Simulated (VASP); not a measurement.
Input of a VASP 6.6.1 run:

The input POSCAR:

```
AlCu
1.0
    2.9975090000      0.0000000000      0.0000000000
    0.0000000000      2.9975090000      0.0000000000
    0.0000000000      0.0000000000      2.9975090000
Al Cu
1 1
Direct
    0.0000000000      0.0000000000      0.0000000000
    0.5000000000      0.5000000000      0.5000000000
```

File INCAR.step1:

```
ALGO = Normal ; EDIFF = 1E-4
ENCUT = 600 ; GGA = PE
ISMEAR = 0 ; LASPH = T
LCHARG = F ; LREAL = F
LWAVE = T ; NELM = 100
PREC = Accurate ; SIGMA = 0.1
```

File INCAR.step2:

```
ALGO = Normal ; EDIFF = 1E-7
EDIFFG = -0.005 ; ENCUT = 600
IBRION = 2 ; ISIF = 3
ISMEAR = 0 ; ISTART = 1
LASPH = T ; LCHARG = F
LMIXTAU = T ; LREAL = F
LWAVE = F ; METAGGA = R2SCAN
NELM = 100 ; NSW = 100
PREC = Accurate ; SIGMA = 0.1
```

Contents of KPOINTS:

```
k-points
0
Gamma
  14 14 14
```

Potentials or basis: VASP PAW PBE potentials, release 64 (Al, Cu).

The run is started by

```bash
$ cat potpaw_PBE.64/Al/POTCAR potpaw_PBE.64/Cu/POTCAR > POTCAR
$ cp INCAR.step1 INCAR
$ mpirun -np 1 vasp_std > vasp.out
$ cp INCAR.step2 INCAR
$ mpirun -np 1 vasp_std > vasp.out
```

Question: What does it give for the relaxed cell?

Answer: a = 2.957 Å, b = 2.957 Å, c = 2.957 Å, α = 90.00°, β = 90.00°, γ = 90.00°.

Question: Estimate the band gap on the k mesh.

Answer: Zero (bands 7 and 8 overlap by 5.07 eV).

Question: What does it give for the space group after relaxing (to 0.1 Å)?

Answer: Pm-3m (No. 221).

The path:
```csv
step,energy change (eV),largest force (eV/Å),pressure (GPa),volume (Å³)
1,0.0000,0.0000,-4.96,26.93
2,-0.0133,0.0000,2.72,25.34
3,-0.0175,0.0000,0.01,25.84
```

Caveat: the PAW data sets were made with another functional, which shifts forces and pressure a little.

Cost: the r2SCAN cell relaxation behind this (2 atoms in its input) took 2.5 min of wall time on one MPI rank of Intel Xeon Platinum 8488C (Sapphire Rapids). The host was shared with other jobs, which can slow a run.
